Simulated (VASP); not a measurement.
A run of VASP 6.6.1:

The input INCAR:

```
SYSTEM = TiO2
PREC     = Accurate       ! precision mode
ENCUT    = 520            ! plane-wave cutoff, eV
EDIFF    = 1E-6           ! SCF threshold, eV
ISMEAR   = 0              ! smearing method
SIGMA    = 0.05           ! smearing width, eV
LREAL    = Auto         
LASPH    = .True.         ! aspherical terms in the spheres
NELM     = 100            ! most SCF steps
ALGO     = Normal         ! electronic algorithm
ISIF     = 2              ! what is computed and relaxed
LWAVE    = .False.        ! write WAVECAR
LCHARG   = .True.         ! write CHGCAR
LDIPOL   = .True.       
IDIPOL   = 3            
DIPOL    = 0.5 0.5 0.500
GGA      = PS             ! functional
LELF     = .True.         ! ELF
LVHAR    = .True.       
LVACPOTAV= .True.       
NBANDS   = 73             ! bands
```

The input KPOINTS:

```
regular mesh
0
Gamma
  9 6 1
  0 0 0
```

POSCAR

```
TiO2
1.0
    2.9389940179      0.0000000000      0.0000000000
    0.0000000000      4.5912476121      0.0000000000
    0.0000000000      0.0000000000     25.9782355250
O Ti
10 5
Direct
    0.5000000000      0.1955612562      0.2887032105
    0.5000000000      0.8044387438      0.3578280092
    0.0000000000      0.3044387438      0.3770704056
    0.0000000000      0.6955612562      0.4461952043
    0.5000000000      0.1955612562      0.4654376007
    0.5000000000      0.8044387438      0.5345623993
    0.0000000000      0.3044387438      0.5538047957
    0.0000000000      0.6955612562      0.6229295944
    0.5000000000      0.1955612562      0.6421719908
    0.5000000000      0.8044387438      0.7112967895
    0.0000000000      0.0000000000      0.3232656099
    0.5000000000      0.5000000000      0.4116328049
    0.0000000000      0.0000000000      0.5000000000
    0.5000000000      0.5000000000      0.5883671951
    0.0000000000      0.0000000000      0.6767343901
```

Potentials or basis: VASP PAW PBE potentials, release 64 (O, Ti_sv).

The run is started by

```bash
$ cat potpaw_PBE.64/O/POTCAR potpaw_PBE.64/Ti_sv/POTCAR > POTCAR
$ mpirun -np 1 vasp_std > vasp.out
```

Hardware: 1 thread of AMD EPYC 7R13 (shared host).

Task: Estimate the wall time of this run.

Result: It took 22 min on 1 thread of AMD EPYC 7R13 (shared host), peak memory 0.59 GiB. Counts: scf iterations 28, k points 20.
